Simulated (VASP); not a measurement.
B6N: single point with PBE

The system is B6N.

```
CELL_PARAMETERS angstrom
4.82675 0.00000 0.00000
-2.41338 4.18009 0.00000
0.00000 0.00000 4.18637
ATOMIC_POSITIONS crystal
B 0.78259 0.56517 0.50000
B 0.43483 0.21741 0.50000
B 0.78259 0.21741 0.50000
B 0.21741 0.43483 0.50000
B 0.56517 0.78259 0.50000
B 0.21741 0.78259 0.50000
N 0.00000 0.00000 0.50000
```

The cell was generated, and may not be a known phase.

```yaml
Program: VASP 6.6.1
Task: single point
Functional: PBE
Potentials_or_basis: VASP PAW PBE potentials, release 64 (B, N)
Cutoff: 600 eV
k_mesh: 5 × 5 × 4
Occupations: gaussian, width 0.2 eV
Spin: no spin polarisation
```

```json
{"Pressure": "0.0 GPa", "Largest force": "0.006 eV/Å", "Band gap on the k mesh": "zero (an odd number of electrons rules out a gap without spin polarisation)"}
```

Forces on the atoms (eV/Å):
```
B    0.000 -0.006  0.000
B    0.005  0.003  0.000
B   -0.005  0.003  0.000
B    0.000  0.006  0.000
B   -0.005 -0.003  0.000
B    0.005 -0.003  0.000
N    0.000  0.000  0.000
```

Stress tensor (GPa, compression positive):
```
-0.10  0.00  0.00
 0.00 -0.10  0.00
 0.00  0.00  0.11
```

Levels at points of the mesh, in eV from the Fermi level:
| k point | band 8 | band 9 | band 10 | band 11 | band 12 | band 13 | band 14 | band 15 | band 16 | band 17 |
| --- | --- | --- | --- | --- | --- | --- | --- | --- | --- | --- |
| (0.00, 0.00, 0.00) | -5.59 | -0.90 | -0.10 | 1.34 | 2.75 | 2.75 | 2.81 | 3.39 | 3.39 | 3.72 |
| (0.00, 0.00, 0.50) | -6.39 | -1.37 | 0.12 | 0.66 | 1.98 | 1.98 | 2.83 | 3.02 | 3.02 | 3.68 |

It took 72 s on 1 thread of Intel Xeon 8481C, on a shared host, peak memory 0.23 GiB.

Caveat: the k points lie up to 0.38 Å⁻¹ apart, too coarse for converged energies and pressures of a metal; this functional lacks dispersion, which binds layers or chains, so the pressure and a relaxed spacing across them are unreliable; an odd number of electrons without spin polarisation forces a metal; a magnetic or distorted state may lie lower.
